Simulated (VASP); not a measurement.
A run of VASP 6.6.1:

The input INCAR:

```
SYSTEM = Ti2Tl
PREC = Accurate ; ENCUT = 520
EDIFF = 1E-7 ; ISMEAR = 0
SIGMA = 0.1 ; LREAL = .FALSE.
LASPH = .TRUE. ; NELM = 150
ALGO = Normal ; ISIF = 2
LWAVE = .FALSE. ; LCHARG = .FALSE.
ISPIN = 2 ; MAGMOM = 0.88 0.88 0
LORBIT = 11 ; LMAXMIX = 4
GGA = PE ; NBANDS = 30
```

KPOINTS

```
Automatic mesh
0
G
  12 12 12
  0 0 0
```

File POSCAR:

```
Ti2Tl
1.0
    0.0000000000      3.2588021615      3.2588021615
    3.2588021615      0.0000000000      3.2588021615
    3.2588021615      3.2588021615      0.0000000000
Ti Tl
2 1
Direct
    0.2500000000      0.2500000000      0.2500000000
    0.7500000000      0.7500000000      0.7500000000
    0.0000000000      0.0000000000      0.0000000000
```

Potentials or basis: VASP PAW PBE potentials, release 64 (Ti_sv, Tl_d).

Command:

```console
$ cat potpaw_PBE.64/Ti_sv/POTCAR potpaw_PBE.64/Tl_d/POTCAR > POTCAR
$ mpirun -np 1 vasp_std > vasp.out
```

Hardware: 1 thread of AMD EPYC 9R45 96-Core Processor (Zen 5) (shared host).

Question: How long does it take, and how much memory?

Answer: It took 3.7 min on 1 thread of AMD EPYC 9R45 96-Core Processor (Zen 5), with other jobs on the host, peak memory 0.36 GiB. Counts: scf iterations 17, k points 72.
